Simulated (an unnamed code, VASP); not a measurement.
GdN: VASP beside the unnamed code

The input POSCAR:

```
GdN
1.0
    0.0000000000      2.4919410796      2.4919410796
    2.4919410796      0.0000000000      2.4919410796
    2.4919410796      2.4919410796      0.0000000000
Gd N
1 1
Direct
    0.0000000000      0.0000000000      0.0000000000
    0.5000000000      0.5000000000      0.5000000000
```

The input INCAR.step1:

```
SYSTEM = GdN
PREC = Accurate
ENCUT = 800
ISMEAR = 0
SIGMA = 0.05
LREAL = .FALSE.
LASPH = .TRUE.
NELM = 200
ISPIN = 2
MAGMOM = 7 0
LMAXMIX = 6
NBANDS = 22
GGA = PE
ALGO = Normal
EDIFF = 1E-5
LWAVE = .TRUE.
LCHARG = .FALSE.
GGA_COMPAT = .FALSE.
```

INCAR.step2

```
SYSTEM = GdN
PREC = Accurate
ENCUT = 800
EDIFF = 1E-6
ISMEAR = 0
SIGMA = 0.05
LREAL = .FALSE.
LASPH = .TRUE.
NELM = 200
ALGO = Normal
ISIF = 2
LWAVE = .FALSE.
LCHARG = .FALSE.
ISPIN = 2
MAGMOM = 7 0
LORBIT = 11
LMAXMIX = 6
METAGGA = R2SCAN
LMIXTAU = .TRUE.
NBANDS = 22
ISTART = 1
GGA_COMPAT = .FALSE.
```

File KPOINTS:

```
Automatic mesh
0
G
  12 12 12
  0 0 0
```

Input for the unnamed code:

```yaml
crystal:
  lattice:
    - [0.0, 2.4919410796, 2.4919410796]
    - [2.4919410796, 0.0, 2.4919410796]
    - [2.4919410796, 2.4919410796, 0.0]
  atoms:
    - { symbol: Gd, position: [0.0, 0.0, 0.0], spin: 7.0 }
    - { symbol: "N", position: [0.5, 0.5, 0.5] }
basis:
  ecutwfc: 500
  ecutrho_ratio: 4
kpoints:
  mp_grid: { grid: [12, 12, 12] }
hamiltonian:
  xc: r2scan
scf:
  occupations: { method: gaussian, width: 0.05 }
output:
  forces: true
  stress: true
  eigenvalues: true
  populations: true
magnetization:
  spin_polarized: true
```

Alike in both runs: task single point; functional r2SCAN; k mesh 12 × 12 × 12; occupations gaussian, width 0.05 eV; collinear spin.

```csv
,VASP,unnamed code
version,VASP 6.6.1,unnamed code
potentials or method,"VASP PAW PBE potentials, release 64 (Gd, N)","scalar-relativistic, plane waves, PAW"
plane-wave cutoff (eV),800,500
valence electrons in the cell,23,23
```

```csv
,VASP,unnamed code,unnamed code less VASP
gap on the k mesh at the Fermi level (eV),none,none,-
pressure (GPa),-0.9,-1.0,-0.11
net moment per atom (μB),3.50,3.50,0.000
size of the moment on the site where the two differ most (μB),6.79,6.93,+0.138
```

VASP's potentials were made for PBE, not for r2SCAN. Site moments also hang on the region over which each program counts them. A gap of «none» marks a metal or a gap that the smearing closes. With one functional, cell and mesh, what is left measures potentials, basis and numerics. The unnamed code's warnings: stability check not made.

Neither program's run includes spin-orbit coupling.

Time and hardware:

- unnamed code: 7.4 s of wall time on 4 threads of an AMD EPYC 7R43 (Zen 3), started by `dft run input.yaml --threads 4 --pin off --max-ram 10240MiB --backend cpu --events-out ev --progress --plain --runs-dir out`.

Each run was timed once on a host shared with other jobs, which can slow it. A run may also have computed things that aren't shown. The unnamed code was a development build.
